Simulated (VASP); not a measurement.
Wanted: the native input for a VASP 6.6.1 run.

```
Task                   : single point
Functional             : PBEsol
Potentials or basis    : VASP PAW PBE potentials, release 64 (Ni, Co, O)
Cutoff                 : 520 eV
k mesh                 : 9 × 9 × 6
Occupations            : fermi-dirac, width 0.05 eV
Spin                   : collinear spin, ferromagnetic start
Starting moments       : [1.0, 2.0, 0.0, 0.0] μB
Dipole correction      : no
Further INCAR settings : ALGO = Normal; EDIFF = 1e-07; NBANDS = 28
```

The structure of CoNiO2 lies in POSCAR:

```
CoNiO2
1.0
    3.0143330000      0.0000000000      0.0000000000
    0.0000000000      3.0143330000      0.0000000000
    0.0000000000      0.0000000000      4.2222850000
Ni Co O
1 1 2
Direct
    0.0000000000      0.0000000000      0.0000000000
    0.5000000000      0.5000000000      0.5000000000
    0.0000000000      0.0000000000      0.5000000000
    0.5000000000      0.5000000000      0.0000000000
```

The input as run:

INCAR

```
ALGO = Normal ; EDIFF = 1E-7
ENCUT = 520 ; GGA = PS
ISIF = 2 ; ISMEAR = -1
ISPIN = 2 ; LASPH = T
LCHARG = T ; LELF = T
LMAXMIX = 4 ; LORBIT = 11
LREAL = F ; LVHAR = T
LWAVE = F ; MAGMOM = 1 2 0 0
NBANDS = 28 ; NELM = 150
PREC = Accurate ; SIGMA = 0.05
```

KPOINTS

```
k-points
0
Gamma
  9 9 6
```

Potentials or basis: VASP PAW PBE potentials, release 64 (Ni, Co, O).

The run is started by

```sh
$ cat potpaw_PBE.64/Ni/POTCAR potpaw_PBE.64/Co/POTCAR potpaw_PBE.64/O/POTCAR > POTCAR
$ mpirun -np 1 vasp_std > vasp.out
```

It gave:

```yaml
Pressure: -12.4 GPa
Net_moment: 4.47 μB per cell
Site_moments: Ni +1.32; Co +2.50; O +0.29, +0.27 μB
Valence_electrons_inside_the_program's_atomic_spheres: Ni 8.95; Co 7.80; O 4.94, 4.92
```

Caveat: the cell stands under tension; the PAW data sets were made with another functional, which shifts forces and pressure a little.

Run time: 4.9 min on 1 thread of Intel(R) Xeon(R) Platinum 8488C (Sapphire Rapids) (shared host), peak memory 0.23 GiB.
